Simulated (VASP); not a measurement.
# AcAs (P6_3/mmc) in VASP: notebook

AcAs is run at these levels: PBE; tasks: single point, relaxation of shape and atoms at fixed volume.

Program: VASP 6.6.1. These are calculated values, not measurements. Logs are shortened: lines on timing, memory, paths and dates and some standing lists are left out, and cuts for length are marked.

## Step 1: The cell of the first run

It takes space group P6_3/mmc (No. 194, hexagonal). Conventional cell: a = 4.429 Å, b = 4.429 Å, c = 7.747 Å, α = 90.00°, β = 90.00°, γ = 120.00°. Within 4.2 Å of Ac (site symmetry -6m2) lie 6 As at 3.21 Å. As (site symmetry -3m) has 6 Ac at 3.21 Å and 2 As at 3.87 Å within 4.2 Å.

## Step 2: Single point, PBE

INCAR

```
SYSTEM = AcAs
ALGO = Normal
EDIFF = 1E-6
ENCUT = 520
GGA = PE
ISIF = 2
ISMEAR = 0
LASPH = .TRUE.
LCHARG = .FALSE.
LREAL = .FALSE.
LWAVE = .FALSE.
NBANDS = 24
NELM = 100
PREC = Accurate
SIGMA = 0.05
```

KPOINTS

```
k-points
0
G
  10 10 6
  0 0 0
```

POSCAR

```
AcAs
1.0
    4.4287631853      0.0000000000      0.0000000000
   -2.2143815927      3.8354214259      0.0000000000
    0.0000000000      0.0000000000      7.7468784816
Ac As
2 2
Direct
    0.3333333333      0.6666666667      0.2500000000
    0.6666666667      0.3333333333      0.7500000000
    0.0000000000      0.0000000000      0.0000000000
    0.0000000000      0.0000000000      0.5000000000
```

Potentials or basis: VASP PAW PBE potentials, release 64 (Ac, As).

Launch:

```bash
$ cat potpaw_PBE.64/Ac/POTCAR potpaw_PBE.64/As/POTCAR > POTCAR
$ mpirun -np 1 vasp_std > vasp.out
```

OUTCAR:

```text
SYSTEM = AcAs
   EDIFF = 1E-6
   ENCUT = 520
   GGA = PE
   ISIF = 2
   ISMEAR = 0
   LASPH = .TRUE.
   LREAL = .FALSE.
   NELM = 100
   PREC = Accurate

 ion  position               nearest neighbor table
   1  0.333  0.667  0.250-   3 3.21   4 3.21   3 3.21   4 3.21   3 3.21   4 3.21
   2  0.667  0.333  0.750-   3 3.21   4 3.21   3 3.21   4 3.21   3 3.21   4 3.21
   3  0.000  0.000  0.000-   1 3.21   2 3.21   2 3.21   1 3.21   2 3.21   1 3.21
   4  0.000  0.000  0.500-   1 3.21   2 3.21   2 3.21   1 3.21   2 3.21   1 3.21

  LATTYP: Found a hexagonal cell.
 ALAT       =     4.4287631853
 C/A-ratio  =     1.7492194000

  Lattice vectors:

 A1 = (   4.4287631853,   0.0000000000,   0.0000000000)
 A2 = (  -2.2143815927,   3.8354214259,   0.0000000000)
 A3 = (   0.0000000000,   0.0000000000,   7.7468784816)

Analysis of symmetry for initial positions (statically):
=====================================================================
 Subroutine PRICEL returns:
 Original cell was already a primitive cell.

 Routine SETGRP: Setting up the symmetry group for a
 hexagonal supercell.

 Subroutine GETGRP returns: Found 24 space group operations
 (whereof 12 operations were pure point group operations)
 out of a pool of 24 trial point group operations.

The static configuration has the point symmetry D_3d.
 The point group associated with its full space group is D_6h.

Analysis of symmetry for dynamics (positions and initial velocities):
=====================================================================
 Subroutine PRICEL returns:
 Original cell was already a primitive cell.

 Routine SETGRP: Setting up the symmetry group for a
 hexagonal supercell.

 Subroutine GETGRP returns: Found 24 space group operations
 (whereof 12 operations were pure point group operations)
 out of a pool of 24 trial point group operations.

The dynamic configuration has the point symmetry D_3d.
 The point group associated with its full space group is D_6h.

 Subroutine INISYM returns: Found 24 space group operations
 (whereof 12 operations are pure point group operations),
 and found     1 'primitive' translations

----------------------------------------------------------------------------------------

                                     Primitive cell

  volume of cell :     131.5898
[... 85 lines left out ...]
   ISTART =      0    job   : 0-new  1-cont  2-samecut
   ICHARG =      2    charge: 1-file 2-atom 10-const
   ISPIN  =      1    spin polarized calculation?
   LNONCOLLINEAR =      F non collinear calculations
   LSORBIT =      F    spin-orbit coupling
   LASPH  =      T    aspherical Exc in radial PAW
   ENCUT  =  520.0 eV  38.22 Ry    6.18 a.u.   8.23  8.23 14.40*2*pi/ulx,y,z
   NELM   =    100;   NELMIN=  2; NELMDL= -5     # of ELM steps
   EDIFF  = 0.1E-05   stopping-criterion for ELM
   LREAL  =      F    real-space projection
   EDIFFG = 0.1E-04   stopping-criterion for IOM
   NSW    =      0    number of steps for IOM
   IBRION =     -1    ionic relax: 0-MD 1-quasi-New 2-CG
   NFREE  =      0    steps in history (QN), initial steepest desc. (CG)
   ISIF   =      2    stress and relaxation
   ISYM   =      2    0-nonsym 1-usesym 2-fastsym
   POTIM  = 0.5000    time-step for ionic-motion
   TEBEG  =    0.0;   TEEND  =   0.0 temperature during run
   PSTRESS=    0.0 pullay stress
   NELECT =      32.0000    total number of electrons
   NUPDOWN=      -1.0000    fix difference up-down
   EMIN   =  10.00;   EMAX   =-10.00  energy-range for DOS
[... 5 lines left out ...]
     AMIX     =   0.40;   BMIX     =  1.00
     AMIX_MAG =   1.60;   BMIX_MAG =  1.00
  volume/ion in A,a.u.               =      32.90       222.00
  Fermi-wavevector in a.u.,A,eV,Ry     =   1.021843  1.931003 14.206694  1.044163
  Thomas-Fermi vector in A             =   2.155490
   LORBIT       =      0    0 simple, 1 ext, 2 COOP (PROOUT), +10 PAW based schemes
   GGA     = PE    functional components
   LHFCALC =     F    Hartree Fock is set to
   AEXX    =    0.0000 exact exchange contribution
   IVDW    =     0    specifies the selected vdW correction
   LEPSILON=     F    determine dielectric tensor
   LRPA    =     F    only Hartree local field effects (RPA)
 non-spin polarized calculation
 Gauss-broadening in eV      SIGMA  =   0.05
  energy-cutoff  :      520.00
  volume of cell :      131.59
 maximum number of plane-waves:      3560
 NGX is ok and might be reduce to    36
   NGX = 17   NGY = 17   NGZ = 29

 number of electron      31.9999999 magnetization

 Free energy of the ion-electron system (eV)
  ---------------------------------------------------
  ext. energy  EPLUGINS =         0.00000000
  ---------------------------------------------------
  free energy    TOTEN  =       -23.00006202 eV

  energy without entropy =      -22.99962916  energy(sigma->0) =      -22.99984559

 E-fermi :   5.3506     XC(G=0):  -9.4690

 val. band max:        5.3126371509   @ k =   0.1000   0.1000   0.0000
 cond. band min:       5.4550677087   @ k =   0.1000   0.0000   0.0000
 fundamental gap:      0.1424305578
 Fermi energy:         5.3505521392

 k-point     1 :       0.0000    0.0000    0.0000
  band No.  band energies     occupation
      1     -29.7027      2.00000
      2     -29.6888      2.00000
      3      -9.9443      2.00000
      4      -9.3287      2.00000
      5      -9.3287      2.00000
      6      -9.3059      2.00000
[... 637 lines left out ...]
     23       9.7290      0.00000
     24       9.9361      0.00000

 [... further k-points ...]

------------------------ aborting loop because EDIFF is reached ----------------------------------------

  FORCE on cell =-STRESS in cart. coord.  units (eV):
  Direction    XX          YY          ZZ          XY          YZ          ZX
  --------------------------------------------------------------------------------------
  -------------------------------------------------------------------------------------
  Total        0.0581971      0.0581971      0.0555459     -0.0000000      0.0000000      0.0000000
  in kB        0.7085815      0.7085815      0.6763017     -0.0000000      0.0000000      0.0000000
  external PRESSURE =       0.6978216 kB  Pullay stress =       0.0000000 kB

 VOLUME and BASIS-vectors are now :
 -----------------------------------------------------------------------------
  energy-cutoff  :      520.00
  volume of cell :      131.59
      direct lattice vectors                 reciprocal lattice vectors
     4.428763185  0.000000000  0.000000000     0.225796675  0.130363771  0.000000000
    -2.214381593  3.835421426  0.000000000     0.000000000  0.260727542  0.000000000
     0.000000000  0.000000000  7.746878482     0.000000000  0.000000000  0.129084250

 POSITION                                       TOTAL-FORCE (eV/Angst)
 -----------------------------------------------------------------------------------
     -0.00000      2.55695      1.93672        -0.000000      0.000000      0.000000
      2.21438      1.27847      5.81016         0.000000     -0.000000      0.000000
      0.00000      0.00000      0.00000         0.000000      0.000000      0.000000
      0.00000      0.00000      3.87344         0.000000      0.000000      0.000000
 -----------------------------------------------------------------------------------
    total drift:                               -0.000000      0.000000     -0.000000

  FREE ENERGIE OF THE ION-ELECTRON SYSTEM (eV)
  ---------------------------------------------------
  free  energy   TOTEN  =       -23.0000620229 eV

  energy  without entropy=      -22.9996291560  energy(sigma->0) =      -22.99984559
```

OSZICAR:

```text
N       E                     dE             d eps       ncg     rms          rms(c)
DAV:   1     0.303666458500E+03    0.30367E+03   -0.11927E+04  2688   0.117E+03
DAV:   2     0.192568378940E+02   -0.28441E+03   -0.27620E+03  3056   0.319E+02
DAV:   3    -0.206457515435E+02   -0.39903E+02   -0.37570E+02  4440   0.113E+02
DAV:   4    -0.239347761090E+02   -0.32890E+01   -0.32772E+01  4672   0.299E+01
DAV:   5    -0.240715990204E+02   -0.13682E+00   -0.13671E+00  4240   0.577E+00    0.188E+01
DAV:   6    -0.230423330389E+02    0.10293E+01   -0.22538E+00  3992   0.552E+00    0.122E+01
DAV:   7    -0.230475283438E+02   -0.51953E-02   -0.15233E+00  4000   0.503E+00    0.225E+00
DAV:   8    -0.230066943056E+02    0.40834E-01   -0.56255E-01  3576   0.272E+00    0.453E-01
DAV:   9    -0.229993135949E+02    0.73807E-02   -0.58294E-02  3840   0.129E+00    0.225E-01
DAV:  10    -0.229999384714E+02   -0.62488E-03   -0.56675E-03  4184   0.317E-01    0.229E-01
DAV:  11    -0.230000648027E+02   -0.12633E-03   -0.86059E-04  3984   0.154E-01    0.254E-02
DAV:  12    -0.230000605942E+02    0.42085E-05   -0.60754E-05  4632   0.541E-02    0.152E-02
DAV:  13    -0.230000622967E+02   -0.17025E-05   -0.32303E-05  4136   0.294E-02    0.963E-03
DAV:  14    -0.230000620229E+02    0.27384E-06   -0.19795E-06  2776   0.107E-02
   1 F= -.23000062E+02 E0= -.22999846E+02  d E =-.432867E-03
```

stdout:

```text
POSCAR found type information on POSCAR AcAs
 POSCAR found :  2 types and       4 ions
 scaLAPACK will be used
 LDA part: xc-table for (Slater+PW92), standard interpolation
 POSCAR, INCAR and KPOINTS ok, starting setup
 FFT: planning ... GRIDC
 FFT: planning ... GRID_SOFT
 FFT: planning ... GRID
 WAVECAR not read
 entering main loop
```

Wall time 76 s (1 thread of Intel Xeon 6975P-C (Granite Rapids), shared host); peak memory 0.38 GiB.

Results:

```
Free energy            : -23.0001 eV
Pressure               : 0.1 GPa
Band gap on the k mesh : zero (bands 16 and 17 overlap by 0.35 eV)
```

Levels at points of the mesh, in eV from the Fermi level:
```csv
k point,band 13,band 14,band 15,band 16,band 17,band 18,band 19,band 20
"(0.00, 0.00, 0.00)",-1.36,-0.89,-0.89,0.26,0.89,1.05,1.65,1.65
"(0.50, 0.00, 0.00)",-1.95,-1.83,-0.54,-0.11,-0.09,2.16,2.83,3.43
"(0.00, 0.00, 0.50)",-1.21,-1.21,-1.21,-1.21,2.08,2.08,2.69,2.69
"(0.50, 0.00, 0.50)",-1.89,-1.89,-1.26,-1.26,1.17,1.17,4.19,4.19
```

Caveat: spin-orbit coupling is left out, which moves the levels of the heavy elements.

## Step 3: Relaxation of shape and atoms at fixed volume, PBE

INCAR

```
SYSTEM = AcAs
ALGO     = Normal         ! electronic algorithm
EDIFF    = 1E-6           ! SCF threshold, eV
EDIFFG   = -0.01          ! ionic threshold
ENCUT    = 600            ! plane-wave cutoff, eV
GGA      = PE             ! functional
IBRION   = 2              ! ionic algorithm
ISIF     = 4              ! what is computed and relaxed
ISMEAR   = 0              ! smearing method
LASPH    = .TRUE.         ! aspherical terms in the spheres
LCHARG   = .FALSE.        ! write CHGCAR
LREAL    = .FALSE.        ! projectors in reciprocal space
LWAVE    = .FALSE.        ! write WAVECAR
NELM     = 100            ! most SCF steps
NSW      = 60             ! ionic steps
PREC     = Accurate       ! precision mode
SIGMA    = 0.05           ! smearing width, eV
```

KPOINTS is that of step 2.

POSCAR

```
AcAs
1.0
    4.4411694388      0.0000000000      0.0000000000
   -2.2205847194      3.8461655565      0.0000000000
    0.0000000000      0.0000000000      7.7036576590
Ac As
2 2
Direct
    0.3333333333      0.6666666667      0.2500000000
    0.6666666667      0.3333333333      0.7500000000
    0.0000000000      0.0000000000      0.0000000000
    0.0000000000      0.0000000000      0.5000000000
```

Potentials or basis: VASP PAW PBE potentials, release 64 (Ac, As).

Launch:

```bash
$ cat potpaw_PBE.64/Ac/POTCAR potpaw_PBE.64/As/POTCAR > POTCAR
$ mpirun -np 1 vasp_std > vasp.out
```

OUTCAR:

```text
SYSTEM = AcAs
   EDIFF = 1E-6
   EDIFFG = -0.01
   ENCUT = 600
   GGA = PE
   IBRION = 2
   ISIF = 4
   ISMEAR = 0
   LASPH = .TRUE.
   LREAL = .FALSE.
   NELM = 100
   NSW = 60
   PREC = Accurate

 ion  position               nearest neighbor table
   1  0.333  0.667  0.250-   3 3.21   4 3.21   3 3.21   4 3.21   3 3.21   4 3.21
   2  0.667  0.333  0.750-   3 3.21   4 3.21   3 3.21   4 3.21   3 3.21   4 3.21
   3  0.000  0.000  0.000-   1 3.21   2 3.21   1 3.21   2 3.21   2 3.21   1 3.21
   4  0.000  0.000  0.500-   1 3.21   2 3.21   1 3.21   2 3.21   2 3.21   1 3.21

  LATTYP: Found a hexagonal cell.
 ALAT       =     4.4411694388
 C/A-ratio  =     1.7346011597

  Lattice vectors:

 A1 = (   4.4411694388,   0.0000000000,   0.0000000000)
 A2 = (  -2.2205847194,   3.8461655565,   0.0000000000)
 A3 = (   0.0000000000,   0.0000000000,   7.7036576590)

[... 264 lines left out ...]
  free energy    TOTEN  =       -23.00005048 eV

  energy without entropy =      -22.99961775  energy(sigma->0) =      -22.99983411

 E-fermi :   5.3505     XC(G=0):  -9.4689

 val. band max:        5.3124465624   @ k =   0.1000   0.1000   0.0000
 cond. band min:       5.4548811732   @ k =   0.1000   0.0000   0.0000
 fundamental gap:      0.1424346108
 Fermi energy:         5.3504528543

 k-point     1 :       0.0000    0.0000    0.0000
  band No.  band energies     occupation
      1     -29.7017      2.00000
      2     -29.6878      2.00000
      3      -9.9439      2.00000
      4      -9.3279      2.00000
      5      -9.3279      2.00000
      6      -9.3053      2.00000
[... 541 lines left out ...]
     19       8.4067      0.00000
     20       8.6618      0.00000

 [... further k-points ...]

------------------------ aborting loop because EDIFF is reached ----------------------------------------

  FORCE on cell =-STRESS in cart. coord.  units (eV):
  Direction    XX          YY          ZZ          XY          YZ          ZX
  --------------------------------------------------------------------------------------
  -------------------------------------------------------------------------------------
  Total        0.0506866      0.0506866      0.0445162      0.0000000      0.0000000      0.0000000
  in kB        0.6171367      0.6171367      0.5420094      0.0000000      0.0000000      0.0000000
  external PRESSURE =       0.5920943 kB  Pullay stress =       0.0000000 kB
[... 19 lines left out ...]
  FREE ENERGIE OF THE ION-ELECTRON SYSTEM (eV)
  ---------------------------------------------------
  free  energy   TOTEN  =       -23.0000504754 eV

  energy  without entropy=      -22.9996177454  energy(sigma->0) =      -22.99983411

 reached required accuracy - stopping structural energy minimisation
```

OSZICAR:

```text
N       E                     dE             d eps       ncg     rms          rms(c)
DAV:   1     0.350336423568E+03    0.35034E+03   -0.13318E+04  2240   0.158E+03
DAV:   2     0.227858431998E+02   -0.32755E+03   -0.32266E+03  2952   0.395E+02
[... 20 lines left out ...]
   2 F= -.23000000E+02 E0= -.22999782E+02  d E =-.155206E-02
       N       E                     dE             d eps       ncg     rms          rms(c)
DAV:   1    -0.230001397525E+02   -0.13916E-03   -0.10087E-02  2780   0.700E-01    0.530E-02
DAV:   2    -0.230000787836E+02    0.60969E-04   -0.23443E-04  2840   0.122E-01    0.295E-02
DAV:   3    -0.230000503901E+02    0.28393E-04   -0.11916E-04  3544   0.894E-02    0.904E-03
DAV:   4    -0.230000504754E+02   -0.85278E-07   -0.44831E-06  2468   0.132E-02
   3 F= -.23000050E+02 E0= -.22999834E+02  d E =-.160214E-02
```

CONTCAR:

```text
AcAs
   1.00000000000000
     4.4287512739938952    0.0000000000000000    0.0000000000000000
    -2.2143756369969476    3.8354111103095989    0.0000000000000000
    -0.0000000000000000    0.0000000000000000    7.7469201529396008
  Ac              As
     2     2
Direct
     0.3333333332999970    0.6666666667000030    0.2500000000000000
     0.6666666667000030    0.3333333332999970    0.7500000000000000
     0.0000000000000000    0.0000000000000000    0.0000000000000000
     0.0000000000000000    0.0000000000000000    0.5000000000000000

  0.00000000E+00  0.00000000E+00  0.00000000E+00
  0.00000000E+00  0.00000000E+00  0.00000000E+00
  0.00000000E+00  0.00000000E+00  0.00000000E+00
  0.00000000E+00  0.00000000E+00  0.00000000E+00
```

Run time: 2.2 min. Hardware: 1 thread of Intel Xeon 6975P-C (Granite Rapids), shared host; peak memory 0.43 GiB.

Results:

```yaml
Free_energy: -23.0001 eV
Energy_gained_by_relaxing: 0.4 meV/atom
Ionic_steps: 3
Pressure_after_relaxing: 0.1 GPa
Band_gap_on_the_k_mesh: zero (bands 16 and 17 overlap by 0.35 eV)
```

The path:
| step | energy change (eV) | largest force (eV/Å) | pressure (GPa) | volume (Å³) |
| --- | --- | --- | --- | --- |
| 1 | 0.0000 | 0.0000 | 0.11 | 131.59 |
| 2 | -0.0016 | 0.0000 | 0.07 | 131.59 |
| 3 | -0.0016 | 0.0000 | 0.06 | 131.59 |

Final structure:
```xyz
4
Lattice="4.4288 0.0000 0.0000 -2.2144 3.8354 0.0000 0.0000 0.0000 7.7469" Properties=species:S:1:pos:R:3 pbc="T T T"
Ac    0.0000    2.5569    1.9367
Ac    2.2144    1.2785    5.8102
As    0.0000    0.0000    0.0000
As    0.0000    0.0000    3.8735
```

Caveat: spin-orbit coupling is left out, which moves the levels of the heavy elements.

The gap in the log of VASP goes by the Fermi energy; the results here count the filled bands.